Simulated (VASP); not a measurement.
## K2Pt: single point with LDA

Crystal: K2Pt.

```
K Pt
1.0
     0.00000    3.78146    3.72474
     3.78146    0.00000    3.72474
     3.78146    3.78146    0.00000
K Pt
2 1
Direct
  0.75000 0.75000 0.75000
  0.25000 0.25000 0.25000
  0.00000 0.00000 0.00000
```

This cell differs from its parent crystal: strain +0.000 along x and y, -0.015 along z.

```yaml
Program: VASP 6.6.1
Task: single point
Functional: LDA
Potentials_or_basis: VASP PAW LDA potentials, release 64 (K_sv, Pt)
Cutoff: 500 eV
k_mesh: 6 × 6 × 6
Occupations: gaussian, width 0.05 eV
Spin: no spin polarisation
Dipole_correction: no
Further_INCAR_settings: ALGO = Normal; EDIFF = 1e-06; NBANDS = 21
```

- Pressure: -1.6 GPa
- Band gap on the k mesh: 1.34 eV (least direct gap 1.41 eV)

Stress tensor (GPa, compression positive):
```
-1.72  0.00  0.00
 0.00 -1.72  0.00
 0.00  0.00 -1.39
```

Levels at points of the mesh, in eV from the valence-band top:
```tsv
k point	band 10	band 11	band 12	band 13	band 14	band 15	band 16	band 17	band 18	band 19
(0.00, 0.00, 0.00)	-0.22	-0.20	-0.07	-0.06	-0.06	3.48	3.48	3.53	5.61	5.85
(0.50, 0.00, 0.00)	-0.16	-0.15	-0.15	-0.08	-0.07	1.34	4.13	4.21	6.04	6.09
(0.50, 0.50, 0.00)	-0.36	-0.35	-0.05	-0.05	-0.01	1.58	3.78	4.16	4.16	5.74
(0.50, 0.00, 0.50)	-0.36	-0.35	-0.07	-0.06	0.00	1.52	3.77	4.22	4.24	5.70
```

Run time: 40 s on 1 thread of Intel Xeon 8481C, with other jobs on the host, peak memory 0.23 GiB.

Caveat: the cell differs from its parent crystal (strain +0.000 along x and y, -0.015 along z); spin-orbit coupling is left out, which moves the levels of the heavy elements. A k mesh can miss the band edges.
